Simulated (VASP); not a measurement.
Write the native input for VASP 6.6.1 that does the following.

| Property | Result |
| --- | --- |
| Task | single point |
| Functional | PBE |
| Potentials or basis | VASP PAW PBE potentials, release 64 (Ra_sv, Pt, Sb) |
| Cutoff | 520 eV |
| k mesh | 4 × 4 × 4 |
| Occupations | gaussian, width 0.05 eV |
| Spin | no spin polarisation |
| Dipole correction | no |
| Further INCAR settings | ALGO = Normal; EDIFF = 1e-06; NBANDS = 20 |

The structure of RaSbPt lies in POSCAR:

```
RaSbPt
1.0
    4.8719388193      0.0000000000      0.0000000000
   -2.4359694097      4.2192227832      0.0000000000
    0.0000000000      0.0000000000      5.3181875763
Ra Pt Sb
1 1 1
Direct
    0.0000000000      0.0000000000      0.0000000000
    0.3333333333      0.6666666667      0.5000000000
    0.6666666667      0.3333333333      0.5000000000
```

The input as run:

INCAR

```
SYSTEM = RaSbPt
  PREC = Accurate
  ENCUT = 520
  EDIFF = 1E-6
  ISMEAR = 0
  SIGMA = 0.05
  LREAL = .False.
  LASPH = .True.
  NELM = 100
  ALGO = Normal
  ISIF = 2
  LWAVE = .False.
  LCHARG = .False.
  GGA = PE
  NBANDS = 20
```

KPOINTS

```
regular mesh
0
Gamma
  4 4 4
  0 0 0
```

Potentials or basis: VASP PAW PBE potentials, release 64 (Ra_sv, Pt, Sb).

The run is started by

```sh
$ cat potpaw_PBE.64/Ra_sv/POTCAR potpaw_PBE.64/Pt/POTCAR potpaw_PBE.64/Sb/POTCAR > POTCAR
$ mpirun -np 1 vasp_std > vasp.out
```

It gave:

```json
{
  "Pressure": "-5.9 GPa",
  "Band gap on the k mesh": "zero (an odd number of electrons rules out a gap without spin polarisation)"
}
```

Caveat: the k points lie up to 0.37 Å⁻¹ apart, too coarse for converged energies and pressures of a metal; spin-orbit coupling is left out, which moves the levels of the heavy elements.

It took 19 s on 1 thread of AMD EPYC 9R45 96-Core Processor (Zen 5), on a shared host, peak memory 0.21 GiB.
